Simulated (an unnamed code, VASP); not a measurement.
## Two plane-wave programs on MgO2

```
CELL_PARAMETERS angstrom
-1.58398 2.74354 0.00000
1.58398 0.91451 3.45688
3.16797 1.82903 -3.45688
ATOMIC_POSITIONS crystal
Mg 0.96515 0.97566 0.00672
Mg 0.53485 0.52434 0.49328
O 0.03328 0.87575 0.57423
O 0.46672 0.34099 0.06740
O 0.03328 0.15901 0.43260
O 0.46672 0.62425 0.92577
```

Change from the starting cell: mode 4 frozen in at -0.110 Å and mode 5 at -0.109 Å (largest displacements).

Alike in both runs: task single point; functional PBEsol; k mesh 8 × 8 × 6; occupations gaussian, width 0.05 eV; no spin polarisation.

```csv
,VASP,unnamed code
version,VASP 6.6.1,unnamed code
potentials or method,"VASP PAW PBE potentials, release 64 (Mg, O)","scalar-relativistic, plane waves, PAW"
plane-wave cutoff (eV),600,520
valence electrons in the cell,28,44
```

|  | VASP | unnamed code | unnamed code less VASP |
| --- | --- | --- | --- |
| gap on the k mesh at the Fermi level (eV) | 2.40 | 2.43 | +0.029 |
| least direct gap on the mesh (eV) | 2.40 | 2.43 | +0.029 |
| pressure (GPa) | -0.4 | -0.2 | +0.28 |
| traceless stress, the component that is largest in VASP (GPa) | 1.94 | 0.68 | -1.267 |
| rms of the force components (eV/Å) | 0.269 | 0.232 | -0.0373 |

VASP's potentials were made for PBE, not for PBEsol, and the unnamed code warns of the same on its side. Atom by atom the forces differ by 0.106 eV/Å (rms over components). VASP's potentials hold 28 valence electrons a cell and the unnamed code's 44, so a difference there can come from the potentials and not from the codes.

Cost of the runs:

- unnamed code: 21 s of wall time on 2 threads of an Arm Neoverse N1, started by `dft run input.yaml --threads 2 --pin off --max-ram 4096MiB --backend cpu --events-out ev --progress --plain --runs-dir out`.

Each run was timed once on a host shared with other jobs, which can slow it. A time includes anything else that the run computed. The unnamed code was a development build.
